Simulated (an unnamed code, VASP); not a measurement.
CsBr in VASP and in the unnamed code

```
Cs Br
1.0
     4.13420    0.00000    0.00000
     0.00000    4.13420    0.00000
     0.00000    0.00000    4.13420
Cs Br
1 1
Direct
  0.04390 0.00000 0.00000
  0.42698 0.50000 0.50000
```

Change from the starting cell: mode 4 frozen in at -0.310 Å, equal normal strain along x, y and z -0.0250.

Alike in both runs: task single point; functional PBEsol; k mesh 6 × 6 × 6; occupations gaussian, width 0.05 eV; no spin polarisation.

|  | VASP | unnamed code |
| --- | --- | --- |
| version | VASP 6.6.1 | unnamed code |
| potentials or method | VASP PAW PBE potentials, release 64 (Cs_sv, Br), cutoff 500 eV | scalar-relativistic, plane waves, PAW |
| valence electrons in the cell | 16 | 16 |

|  | VASP | unnamed code | unnamed code less VASP |
| --- | --- | --- | --- |
| gap on the k mesh at the Fermi level (eV) | 4.55 | 4.57 | +0.020 |
| least direct gap on the mesh (eV) | 4.55 | 4.57 | +0.020 |
| pressure (GPa) | 3.2 | 3.1 | -0.13 |
| traceless stress, the component that is largest in VASP (GPa) | -0.88 | -0.86 | +0.023 |
| rms of the force components (eV/Å) | 0.400 | 0.391 | -0.0085 |

VASP's potentials were made for PBE, not for PBEsol. Atom by atom the forces differ by 0.009 eV/Å (rms over components).

Neither program's run includes spin-orbit coupling.

Run times:

- unnamed code: 3.3 s of wall time on 1 thread of an Arm Neoverse V2, started by `dft run input.yaml --threads 1 --pin off --max-ram 2048MiB --backend cpu --events-out ev --progress --plain --runs-dir out`.

Each run was timed once on a shared host, so it is rough. A time includes anything else that the run computed. The unnamed code was a development build. These times show the scale of the cost.
